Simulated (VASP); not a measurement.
## RbH2: relaxation of cell and atoms with PBE

Crystal: RbH2.

```
Rb H
1.0
     4.58399    0.00000    0.00000
     0.00000    4.58399    0.00000
     0.00000    0.00000    4.77033
Rb H
2 4
Cartesian
  0.0000 0.0000 0.0000
  2.2920 2.2920 2.3852
  1.9706 2.6133 0.0000
  2.6133 1.9706 0.0000
  4.2626 4.2626 2.3852
  0.3213 0.3213 2.3852
```

The cell was generated, and may not be a known phase.

- Program: VASP 6.6.1
- Task: relaxation of cell and atoms
- Functional: PBE
- Potentials or basis: VASP PAW PBE potentials, release 64 (Rb_sv, H_h)
- Cutoff: 1230 eV
- k mesh: 4 × 4 × 4
- Occupations: gaussian, width 0.1 eV
- Spin: no spin polarisation
- Dipole correction: no
- Further INCAR settings: ALGO = Normal; EDIFF = 1e-07; IBRION = 2; EDIFFG = -0.04; NSW = 90; ISIF = 3

```yaml
Relaxed_volume: 36.41 Å³/atom
Relaxed_cell: a = 5.616 Å, b = 5.616 Å, c = 6.926 Å, α = 90.00°, β = 90.00°, γ = 90.00°
Space_group_after_relaxing_to_0.1_Å: P4_2/mnm (No. 136)
Energy_gained_by_relaxing: 271.2 meV/atom
Ionic_steps: 23
Pressure_after_relaxing: 0.1 GPa
Largest_force_after_relaxing: 0.034 eV/Å
Band_gap_on_the_k_mesh: zero (bands 11 and 12 overlap by 0.88 eV)
```

Forces on the atoms (eV/Å):
```
Rb   0.000  0.000  0.000
Rb   0.000  0.000  0.000
H    0.024 -0.024  0.000
H   -0.024  0.024  0.000
H    0.024  0.024  0.000
H   -0.024 -0.024  0.000
```

Stress tensor (GPa, compression positive):
```
0.16 0.00 0.00
0.00 0.16 0.00
0.00 0.00 0.05
```

The path:
```
step  energy change (eV)  largest force (eV/Å)  pressure (GPa)  volume (Å³)
   1              0.0000                0.6224            6.62       100.24
   2             -0.6112                0.4014            4.08       110.45
   3             -1.0237                0.2782            2.96       125.33
   4             -0.7552                5.5426            4.08       157.54
   5             -1.1067                1.3040            3.12       135.20
   6             -1.0839                1.7990           -0.62       159.88
   7             -1.2615                0.6422            1.03       145.69
   8             -1.3777                0.7138            0.72       159.32
   9             -1.5956                0.1067            0.26       205.13
  10             -1.6106                0.4605            0.22       228.52
  11             -1.4273                1.8858           -0.89       269.45
  12             -1.6174                0.0499           -0.03       234.51
  13             -1.6175                0.0014            0.00       233.78
  14             -1.6175                0.0131            0.00       233.62
  15             -1.6192                0.0149            0.00       232.33
  16             -1.6231                0.0960            0.01       228.45
  17             -1.6250                0.2456            0.01       220.64
  18             -1.6253                0.2290            0.02       220.38
  19             -1.6260                0.1788            0.05       219.60
  20             -1.6267                0.0766            0.11       218.04
  21             -1.6267                0.0568            0.12       217.74
  22             -1.6268                0.0512            0.12       217.92
  23             -1.6272                0.0343            0.12       218.46
```

Final structure:
```cif
data_structure
_symmetry_space_group_name_H-M 'P 1'
_symmetry_Int_Tables_number 1
_cell_length_a 5.6160
_cell_length_b 5.6160
_cell_length_c 6.9265
_cell_angle_alpha 90.000
_cell_angle_beta 90.000
_cell_angle_gamma 90.000
_cell_volume 218.46
loop_
_atom_site_label
_atom_site_type_symbol
_atom_site_fract_x
_atom_site_fract_y
_atom_site_fract_z
_atom_site_occupancy
Rb1 Rb 0.00000 0.00000 0.00000 1
Rb2 Rb 0.50000 0.50000 0.50000 1
H1 H 0.45204 0.54796 0.00000 1
H2 H 0.54796 0.45204 0.00000 1
H3 H 0.95204 0.95204 0.50000 1
H4 H 0.04796 0.04796 0.50000 1
```

Levels at points of the mesh, in eV from the Fermi level:
| k point | band 8 | band 9 | band 10 | band 11 | band 12 | band 13 | band 14 | band 15 |
| --- | --- | --- | --- | --- | --- | --- | --- | --- |
| (0.00, 0.00, 0.00) | -13.06 | -8.38 | -8.28 | -0.60 | 1.33 | 1.46 | 2.18 | 2.18 |
| (0.50, 0.00, 0.00) | -13.07 | -8.29 | -8.29 | -0.16 | -0.16 | 1.81 | 1.81 | 2.31 |
| (0.50, 0.50, 0.00) | -13.07 | -8.30 | -8.30 | 0.33 | 0.33 | 1.87 | 1.87 | 2.00 |
| (0.00, 0.00, 0.50) | -13.08 | -8.29 | -8.29 | -0.12 | -0.12 | 2.05 | 2.05 | 2.16 |
| (0.50, 0.00, 0.50) | -13.07 | -8.25 | -8.25 | -0.32 | -0.32 | 1.76 | 1.76 | 2.08 |
| (0.50, 0.50, 0.50) | -13.09 | -8.26 | -8.26 | 0.56 | 0.56 | 0.99 | 0.99 | 1.67 |

It took 42 min on 1 thread of Intel(R) Xeon(R) Platinum 8259CL CPU @ 2.50GHz (Skylake/Cascade Lake) (shared host), peak memory 0.49 GiB.

Caveat: the volume moved by over 15 % at a fixed basis, so the end points are rough.
